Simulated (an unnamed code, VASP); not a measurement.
# AlGa2 in VASP and in the unnamed code

```xyz
3
Lattice="4.6821 0.0000 0.0000 -2.3411 4.0548 0.0000 0.0000 0.0000 2.8732" Properties=species:S:1:pos:R:3 pbc="T T T"
Al    0.0000    0.0000    0.0000
Ga    0.0000    2.7032    1.1904
Ga    2.3411    1.3516    1.6828
```

Change from the starting cell: species swapped into the TmCd2 type (P-3m1, No. 164).

Alike in both runs: task relaxation of cell and atoms; functional PBE; k mesh 12 × 12 × 16; occupations gaussian, width 0.1 eV; no spin polarisation.

```csv
,VASP,unnamed code
version,VASP 6.6.1,unnamed code
potentials or method,"VASP PAW PBE potentials, release 64 (Al, Ga_d)","scalar-relativistic, plane waves, PAW"
plane-wave cutoff (eV),600,420
valence electrons in the cell,29,29
```

|  | VASP | unnamed code | unnamed code less VASP |
| --- | --- | --- | --- |
| gap on the k mesh at the Fermi level, each at its own relaxed structure (eV) | none | none | - |
| relaxed volume (Å³/atom) | 18.32 | 18.32 | +0.002 |
| relaxed length of the cell vector where the two differ most in proportion (Å) | 2.798 | 2.808 | +0.0101 |

A gap of «none» marks a metal or a gap that the smearing closes.

Time and hardware:

|  | VASP | unnamed code |
| --- | --- | --- |
| wall time | not given | 101 s |
| run on | 1 core | 1 thread |
| processor | AMD EPYC 9755 | AMD EPYC 7R43 (Zen 3) |
| launch command | `mpirun -np 1 vasp_std > vasp.out` | `dft run input.yaml --threads 1 --pin off --max-ram 2560MiB --backend cpu --events-out ev --progress --plain --runs-dir out` |

Each run was timed once on a shared host, so it is rough. The unnamed code's time covers its whole relaxation, of 7 steps. The unnamed code was a development build. These times show the scale of the cost.
